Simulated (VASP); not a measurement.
# Be3Te2Se (P-3m1) in VASP: notebook, part 2 of 2

VASP 6.6.1. Earlier steps stand in the parts before.

## 3. Relaxation of cell and atoms, PBE

This run uses another cell than the first one, of 23.72 Å³/atom.

INCAR

```
SYSTEM = Be3Te2Se
PREC     = Accurate       ! precision mode
ENCUT    = 600            ! plane-wave cutoff, eV
EDIFF    = 1E-7           ! SCF threshold, eV
ISMEAR   = 0              ! smearing method
SIGMA    = 0.15           ! smearing width, eV
LREAL    = .FALSE.        ! projectors in reciprocal space
LASPH    = .TRUE.         ! aspherical terms in the spheres
NELM     = 120            ! most SCF steps
ALGO     = Normal         ! electronic algorithm
ISIF     = 3              ! what is computed and relaxed
LWAVE    = .FALSE.        ! write WAVECAR
LCHARG   = .FALSE.        ! write CHGCAR
GGA      = PE             ! functional
IBRION   = 2              ! ionic algorithm
NSW      = 36             ! ionic steps
EDIFFG   = -0.08          ! ionic threshold
GGA_COMPAT= .FALSE.      
NELMIN   = 4
```

KPOINTS

```
Automatic mesh
0
G
  3 3 2
  0 0 0
```

POSCAR

```
Be3Te2Se
1.0
    5.4123690900      0.0000000000      0.0000000000
   -2.7061845400      4.6872491200      0.0000000000
    0.0000000000      0.0000000000      5.6103071200
Be Te Se
3 2 1
Direct
    0.5000000000      0.5000000000      0.0000000000
    0.5000000000      0.0000000000      0.0000000000
    0.0000000000      0.5000000000      0.0000000000
    0.3333333300      0.6666666700      0.1900000000
    0.6666666700      0.3333333300      0.8100000000
    0.0000000000      0.0000000000      0.5000000000
```

Potentials or basis: VASP PAW PBE potentials, release 64 (Be, Te, Se).

Started as:

```console
> cat potpaw_PBE.64/Be/POTCAR potpaw_PBE.64/Te/POTCAR potpaw_PBE.64/Se/POTCAR > POTCAR
> mpirun -np 1 vasp_std > vasp.out
```

Run time: 9.9 min. Hardware: 1 thread of Intel Xeon 8481C, shared host; peak memory 0.35 GiB.

The run converged. Its results:

```
Free energy                           : -17.4208 eV
Relaxed volume                        : 25.46 Å³/atom
Relaxed cell                          : a = 6.102 Å, b = 6.102 Å, c = 4.738 Å, α = 90.00°, β = 90.00°, γ = 120.00°
Space group after relaxing (to 0.1 Å) : P-3m1 (No. 164)
Energy gained by relaxing             : 1367.7 meV/atom
Ionic steps                           : 28
Pressure after relaxing               : -0.2 GPa
Largest force after relaxing          : 0.066 eV/Å
Band gap on the k mesh                : 0.32 eV (least direct gap 0.54 eV)
```

Forces in eV/Å, atoms in the order of the input:
```
Be   0.000  0.000  0.000
Be   0.000  0.000  0.000
Be   0.000  0.000  0.000
Te   0.000  0.000  0.066
Te   0.000  0.000 -0.066
Se   0.000  0.000  0.000
```

Stress tensor (GPa, compression positive):
```
-0.14  0.00  0.00
 0.00 -0.14  0.00
 0.00  0.00 -0.33
```

The path:
```csv
step,energy change (eV),largest force (eV/Å),pressure (GPa),volume (Å³)
1,0.0000,12.9262,32.76,142.33
2,-3.4947,3.2496,-7.10,267.35
3,-7.4747,0.1441,-2.33,196.11
4,-7.5122,0.2230,-1.59,192.87
5,-7.5219,0.5726,-0.86,190.00
6,-7.5211,0.4419,-1.13,191.05
7,-7.5798,0.4591,-0.97,186.93
8,-7.7328,0.5478,-0.30,174.88
9,-7.9057,0.9237,2.14,152.01
10,-6.7556,2.0125,17.47,111.06
11,-7.7216,1.9404,4.76,148.56
12,-7.7367,1.8971,4.72,148.11
13,-7.7797,1.7709,4.59,146.75
14,-7.8554,1.5302,4.37,144.03
15,-7.9618,1.0461,4.12,138.65
16,-7.9020,0.0090,4.93,128.06
17,-7.9806,0.7431,4.40,134.64
18,-7.9805,0.6278,4.44,133.57
19,-8.0220,0.5125,3.71,135.50
20,-8.1043,0.1778,1.72,141.39
21,-8.1056,0.4422,-1.33,153.68
22,-8.1297,0.1468,0.02,147.67
23,-8.1394,0.1196,0.02,148.00
24,-8.1647,0.0410,0.05,148.99
25,-8.1966,0.1027,0.10,150.89
26,-8.1829,0.3343,0.20,154.44
27,-8.2039,0.1901,0.12,152.25
28,-8.2063,0.0658,-0.20,152.79
```

Final structure:
```
Be Te Se
1.0
     6.10242    0.00000    0.00000
    -3.05121    5.28485    0.00000
     0.00000    0.00000    4.73757
Be Te Se
3 2 1
Cartesian
  1.5256 2.6424 0.0000
  3.0512 0.0000 0.0000
  -1.5256 2.6424 0.0000
  0.0000 3.5232 1.4969
  3.0512 1.7616 3.2407
  0.0000 0.0000 2.3688
```

Levels at points of the mesh, in eV from the valence-band top:
```csv
k point,band 8,band 9,band 10,band 11,band 12,band 13,band 14,band 15,band 16
"(0.00, 0.00, 0.00)",-3.51,-2.62,-1.12,-0.37,-0.37,0.66,1.14,2.00,2.00
"(0.00, 0.00, 0.50)",-3.49,-3.49,-0.88,-0.88,-0.86,0.36,0.36,2.79,3.93
```

Caveat: the k points lie up to 0.66 Å⁻¹ apart in the final cell; semilocal functionals underestimate gaps, and a narrow one can read as zero; a cell axis changed by over 15 % at a fixed basis, so the end point is rough; spin-orbit coupling is left out, which moves the levels of the heavy elements; the relaxation stopped at a loose force limit of 0.08 eV/Å, so its end isn't a converged minimum. A k mesh can miss the band edges.

## 4. Relaxation of cell and atoms, PBE

This run uses another cell than the first one, of 16.46 Å³/atom.

INCAR

```
SYSTEM = Be3Te2Se
  ALGO = Normal
  EDIFF = 1E-7
  EDIFFG = -0.08
  ENCUT = 600
  GGA = PE
  GGA_COMPAT = .FALSE.
  IBRION = 2
  ISIF = 3
  ISMEAR = 0
  LASPH = .TRUE.
  LCHARG = .FALSE.
  LREAL = .FALSE.
  LWAVE = .FALSE.
  NELM = 120
  NELMIN = 4
  NSW = 36
  PREC = Accurate
  SIGMA = 0.15
```

KPOINTS

```
k-points
0
G
  4 4 2
  0 0 0
```

POSCAR

```
Be3Te2Se
1.0
    3.5487749100      0.0000000000      0.0000000000
   -1.7743874500      3.0733292200      0.0000000000
    0.0000000000      0.0000000000      9.0544666400
Be Te Se
3 2 1
Direct
    0.3333333300      0.6666666700      0.7056319700
    0.0000000000      0.0000000000      0.0000000000
    0.6666666700      0.3333333300      0.2943680300
    0.3333333300      0.6666666700      0.1481249900
    0.6666666700      0.3333333300      0.8518750100
    0.0000000000      0.0000000000      0.5000000000
```

Potentials or basis: VASP PAW PBE potentials, release 64 (Be, Te, Se).

Started as:

```console
> cat potpaw_PBE.64/Be/POTCAR potpaw_PBE.64/Te/POTCAR potpaw_PBE.64/Se/POTCAR > POTCAR
> mpirun -np 1 vasp_std > vasp.out
```

OUTCAR:

```text
SYSTEM = Be3Te2Se
   EDIFF = 1E-7
   EDIFFG = -0.08
   ENCUT = 600
   GGA = PE
   IBRION = 2
   ISIF = 3
   ISMEAR = 0
   LASPH = .TRUE.
   LREAL = .FALSE.
   NELM = 120
   NELMIN = 4
   NSW = 36
   PREC = Accurate

 ion  position               nearest neighbor table
   1  0.333  0.667  0.706-   5 2.44   5 2.44   5 2.44
   2  0.000  0.000  0.000-   4 2.45   5 2.45   4 2.45   5 2.45   5 2.45   4 2.45
   3  0.667  0.333  0.294-   4 2.44   4 2.44   4 2.44
   4  0.333  0.667  0.148-   3 2.44   3 2.44   3 2.44   2 2.45   2 2.45   2 2.45   5 3.38   5 3.38
                             5 3.38
   5  0.667  0.333  0.852-   1 2.44   1 2.44   1 2.44   2 2.45   2 2.45   2 2.45   4 3.38   4 3.38
                             4 3.38
   6  0.000  0.000  0.500-

  LATTYP: Found a hexagonal cell.
 ALAT       =     3.5487749100
 C/A-ratio  =     2.5514344724

  Lattice vectors:

 A1 = (   3.5487749100,   0.0000000000,   0.0000000000)
 A2 = (  -1.7743874500,   3.0733292200,   0.0000000000)
 A3 = (   0.0000000000,   0.0000000000,   9.0544666400)

Analysis of symmetry for initial positions (statically):
=====================================================================
 Subroutine PRICEL returns:
 Original cell was already a primitive cell.

 Routine SETGRP: Setting up the symmetry group for a
 hexagonal supercell.

 Subroutine GETGRP returns: Found 12 space group operations
 (whereof 12 operations were pure point group operations)
 out of a pool of 24 trial point group operations.

The static configuration has the point symmetry D_3d.

Analysis of symmetry for dynamics (positions and initial velocities):
=====================================================================
 Subroutine PRICEL returns:
 Original cell was already a primitive cell.

 Routine SETGRP: Setting up the symmetry group for a
 hexagonal supercell.

 Subroutine GETGRP returns: Found 12 space group operations
 (whereof 12 operations were pure point group operations)
 out of a pool of 24 trial point group operations.

The dynamic configuration has the point symmetry D_3d.

 Subroutine INISYM returns: Found 12 space group operations
 (whereof 12 operations are pure point group operations),
 and found     1 'primitive' translations

----------------------------------------------------------------------------------------

                                     Primitive cell

  volume of cell :      98.7530

  direct lattice vectors                    reciprocal lattice vectors
     3.548774910  0.000000000  0.000000000     0.281787384  0.162690022  0.000000000
    -1.774387450  3.073329220  0.000000000     0.000000000  0.325380045  0.000000000
     0.000000000  0.000000000  9.054466640     0.000000000  0.000000000  0.110442728

  length of vectors
     3.548774910  3.548774904  9.054466640     0.325380044  0.325380045  0.110442728

  position of ions in fractional coordinates (direct lattice)
     0.333333330  0.666666670  0.705631970
     0.000000000  0.000000000  0.000000000
     0.666666670  0.333333330  0.294368030
     0.333333330  0.666666670  0.148124990
     0.666666670  0.333333330  0.851875010
     0.000000000  0.000000000  0.500000000

  ion indices of the primitive-cell ions
   primitive index   ion index
                 1           1
                 2           2
                 3           3
                 4           4
                 5           5
[... 46 lines left out ...]
 SYSTEM =  Be3Te2Se
   PREC   = accura    normal or accurate (medium, high low for compatibility)
   ISTART =      0    job   : 0-new  1-cont  2-samecut
   ICHARG =      2    charge: 1-file 2-atom 10-const
   ISPIN  =      1    spin polarized calculation?
   LNONCOLLINEAR =      F non collinear calculations
   LSORBIT =      F    spin-orbit coupling
   LASPH  =      T    aspherical Exc in radial PAW
   ENCUT  =  600.0 eV  44.10 Ry    6.64 a.u.   7.09  7.09 18.08*2*pi/ulx,y,z
   NELM   =    120;   NELMIN=  4; NELMDL= -5     # of ELM steps
   EDIFF  = 0.1E-06   stopping-criterion for ELM
   LREAL  =      F    real-space projection
   EDIFFG = -.8E-01   stopping-criterion for IOM
   NSW    =     36    number of steps for IOM
   IBRION =      2    ionic relax: 0-MD 1-quasi-New 2-CG
   NFREE  =      1    steps in history (QN), initial steepest desc. (CG)
   ISIF   =      3    stress and relaxation
   ISYM   =      2    0-nonsym 1-usesym 2-fastsym
   POTIM  = 0.5000    time-step for ionic-motion
   TEBEG  =    0.0;   TEEND  =   0.0 temperature during run
   PSTRESS=    0.0 pullay stress
   NELECT =      24.0000    total number of electrons
   NUPDOWN=      -1.0000    fix difference up-down
   EMIN   =  10.00;   EMAX   =-10.00  energy-range for DOS
   EFERMI =   0.00;   METHOD = LEGACY
   ISMEAR =     0;   SIGMA  =   0.15  broadening in eV -4-tet -1-fermi 0-gaus
   EFERMI_NEDOS =   21; number of points for ismear=-14 and -15
   IALGO  =     38    algorithm
   IMIX   =      4    mixing-type and parameters
     AMIX     =   0.40;   BMIX     =  1.00
     AMIX_MAG =   1.60;   BMIX_MAG =  1.00
  volume/ion in A,a.u.               =      16.46       111.07
  Fermi-wavevector in a.u.,A,eV,Ry     =   1.021633  1.930607 14.200876  1.043735
  Thomas-Fermi vector in A             =   2.155269
   LORBIT       =      0    0 simple, 1 ext, 2 COOP (PROOUT), +10 PAW based schemes
   GGA     = PE    functional components
   LHFCALC =     F    Hartree Fock is set to
   AEXX    =    0.0000 exact exchange contribution
   IVDW    =     0    specifies the selected vdW correction
   LEPSILON=     F    determine dielectric tensor
   LRPA    =     F    only Hartree local field effects (RPA)
 conjugate gradient relaxation of ions
 non-spin polarized calculation
 Gauss-broadening in eV      SIGMA  =   0.15
  energy-cutoff  :      600.00
  volume of cell :       98.75
 maximum number of plane-waves:      3302
   NGX = 15   NGY = 15   NGZ = 37

--------------------------------------- Ionic step        1  -------------------------------------------

 number of electron      23.9999999 magnetization

 Free energy of the ion-electron system (eV)
  ---------------------------------------------------
  ext. energy  EPLUGINS =         0.00000000
  ---------------------------------------------------
  free energy    TOTEN  =       -18.65873554 eV

  energy without entropy =      -18.63680819  energy(sigma->0) =      -18.64777186

------------------------ aborting loop because EDIFF is reached ----------------------------------------

  FORCE on cell =-STRESS in cart. coord.  units (eV):
  Direction    XX          YY          ZZ          XY          YZ          ZX
  --------------------------------------------------------------------------------------
  -------------------------------------------------------------------------------------
  Total       10.0116152     10.0116151      5.1466398      0.0000000      0.0000000      0.0000000
  in kB      162.4292795    162.4292790     83.4995126      0.0000003      0.0000000      0.0000000
  external PRESSURE =     136.1193570 kB  Pullay stress =       0.0000000 kB
[... 101 lines left out ...]
  FREE ENERGIE OF THE ION-ELECTRON SYSTEM (eV)
  ---------------------------------------------------
  free  energy   TOTEN  =       -19.6482264436 eV

  energy  without entropy=      -19.6147480302  energy(sigma->0) =      -19.63148724

[... ionic steps 4 to 9 ...]

--------------------------------------- Ionic step       10  -------------------------------------------

 number of electron      24.0000000 magnetization

------------------------ aborting loop because EDIFF is reached ----------------------------------------
[... 35 lines left out ...]
--------------------------------------- Ionic step       11  -------------------------------------------

 number of electron      24.0000000 magnetization

 E-fermi :   6.9110     XC(G=0): -10.0087

 val. band max:        6.8956081791   @ k =   0.0000   0.0000   0.5000
 cond. band min:       7.0189349701   @ k =   0.5000  -0.0000   0.5000
 fundamental gap:      0.1233267909
 Fermi energy:         6.9110169559

 k-point     1 :       0.0000    0.0000    0.0000
  band No.  band energies     occupation
      1      -7.5377      2.00000
      2      -5.9928      2.00000
      3      -5.5000      2.00000
      4       1.1497      2.00000
      5       1.3584      2.00000
      6       5.3262      2.00000
[... 180 lines left out ...]
--------------------------------------- Ionic step       12  -------------------------------------------

 number of electron      24.0000000 magnetization

 Free energy of the ion-electron system (eV)
  ---------------------------------------------------
  ext. energy  EPLUGINS =         0.00000000
  ---------------------------------------------------
  free energy    TOTEN  =       -20.51196283 eV

  energy without entropy =      -20.47667100  energy(sigma->0) =      -20.49431692

 E-fermi :   6.8471     XC(G=0):  -9.9890

 val. band max:        6.8236915810   @ k =   0.0000   0.0000   0.5000
 cond. band min:       6.9492965764   @ k =   0.5000  -0.0000   0.5000
 fundamental gap:      0.1256049954
 Fermi energy:         6.8471022195

 k-point     1 :       0.0000    0.0000    0.0000
  band No.  band energies     occupation
      1      -7.5757      2.00000
      2      -6.0333      2.00000
      3      -5.4877      2.00000
      4       1.1375      2.00000
      5       1.3429      2.00000
      6       5.2281      2.00000
[... 174 lines left out ...]
  FREE ENERGIE OF THE ION-ELECTRON SYSTEM (eV)
  ---------------------------------------------------
  free  energy   TOTEN  =       -20.5119628265 eV

  energy  without entropy=      -20.4766710049  energy(sigma->0) =      -20.49431692

 reached required accuracy - stopping structural energy minimisation
```

Wall time 4.4 min (1 thread of Intel Xeon (Emerald Rapids), shared host); peak memory 0.24 GiB.

What came out:

```yaml
Free_energy: -20.5120 eV
Relaxed_volume: 18.05 Å³/atom
Relaxed_cell: a = 3.714 Å, b = 3.714 Å, c = 9.064 Å, α = 90.00°, β = 90.00°, γ = 120.00°
Space_group_after_relaxing_to_0.1_Å: P-3m1 (No. 164)
Energy_gained_by_relaxing: 308.9 meV/atom
Ionic_steps: 12
Pressure_after_relaxing: -0.2 GPa
Largest_force_after_relaxing: 0.022 eV/Å
Band_gap_on_the_k_mesh: zero (bands 12 and 13 overlap by 0.88 eV)
```

Forces in eV/Å, atoms in the order of the input:
```
Be   0.000  0.000 -0.009
Be   0.000  0.000  0.000
Be   0.000  0.000  0.009
Te   0.000  0.000 -0.022
Te   0.000  0.000  0.022
Se   0.000  0.000  0.000
```

Step by step:
```tsv
step	energy change (eV)	largest force (eV/Å)	pressure (GPa)	volume (Å³)
1	0.0000	1.9811	13.61	98.75
2	-0.9762	1.0119	-3.88	120.06
3	-0.9895	1.1003	-2.45	117.23
4	-1.2308	1.1714	-1.97	114.73
5	-1.6828	0.7712	1.06	107.32
6	-1.6872	0.5625	2.22	105.52
7	-1.7727	0.4918	-0.48	108.89
8	-1.7744	0.4828	-0.19	108.48
9	-1.8428	0.2400	0.02	108.00
10	-1.8504	0.1419	0.15	107.79
11	-1.8506	0.1219	0.17	107.75
12	-1.8532	0.0217	-0.19	108.28
```

Final structure:
```yaml
crystal:
  lattice:
    - [3.71407, 0.00000, 0.00000]
    - [-1.85704, 3.21648, 0.00000]
    - [0.00000, 0.00000, 9.06369]
  atoms:
    - { symbol: Be, position: [0.33333, 0.66667, 0.65054] }
    - { symbol: Be, position: [0.00000, 0.00000, 0.00000] }
    - { symbol: Be, position: [0.66667, 0.33333, 0.34946] }
    - { symbol: Te, position: [0.33333, 0.66667, 0.17319] }
    - { symbol: Te, position: [0.66667, 0.33333, 0.82681] }
    - { symbol: Se, position: [0.00000, 0.00000, 0.50000] }
```

Levels at points of the mesh, in eV from the Fermi level:
```
           k point  band 10  band 11  band 12  band 13  band 14  band 15
(0.00, 0.00, 0.00)    -0.11    -0.07    -0.07     1.69     2.98     2.98
(0.50, 0.00, 0.00)    -2.44    -1.85    -1.32    -0.90     1.43     1.56
(0.00, 0.00, 0.50)    -0.13    -0.02    -0.02     2.01     2.33     2.33
(0.50, 0.00, 0.50)    -2.50    -0.55    -0.47     0.10     0.19     2.39
```

Caveat: the k points lie up to 0.49 Å⁻¹ apart in the final cell, too coarse for converged energies and pressures of a metal; spin-orbit coupling is left out, which moves the levels of the heavy elements.

## 5. Overview

```csv
task,cell,k mesh,gap on the mesh (eV),pressure (GPa),relaxed volume (Å³/atom),largest force (eV/Å)
single point,"a = 5.517, b = 5.517, c = 5.914 Å, angles 90.0, 90.0, 120.0°, 6 atoms, atomic positions A",3 × 3 × 2,none,0.4,-,0.12
relaxation of cell and atoms,"relaxed from a = 5.412, b = 5.412, c = 5.610 Å, angles 90.0, 90.0, 120.0°, 6 atoms, atomic positions B",3 × 3 × 2,0.32,-0.2,25.46,0.07
relaxation of cell and atoms,"relaxed from a = 3.549, b = 3.549, c = 9.054 Å, angles 90.0, 90.0, 120.0°, 6 atoms, atomic positions C",4 × 4 × 2,none,-0.2,18.05,0.02
```

Alike in all rows: level PBE; potentials or basis VASP PAW PBE potentials, release 64 (Be, Te, Se); no spin polarisation; cutoff (eV) 600; smearing gaussian 0.15 eV.

Caveats: all runs use coarse meshes; spin-orbit coupling is left out, which moves the levels of the heavy elements; semilocal functionals underestimate gaps, and a narrow one can read as zero (at least some runs); a cell axis changed by over 15 % at a fixed basis, so the end point is rough (at least some runs); the relaxation stopped at a loose force limit of 0.08 eV/Å, so its end isn't a converged minimum (at least some runs).

Absolute energies hang on the potentials; compare differences alone.

The gap in the log of VASP goes by the Fermi energy; the results here count the filled bands.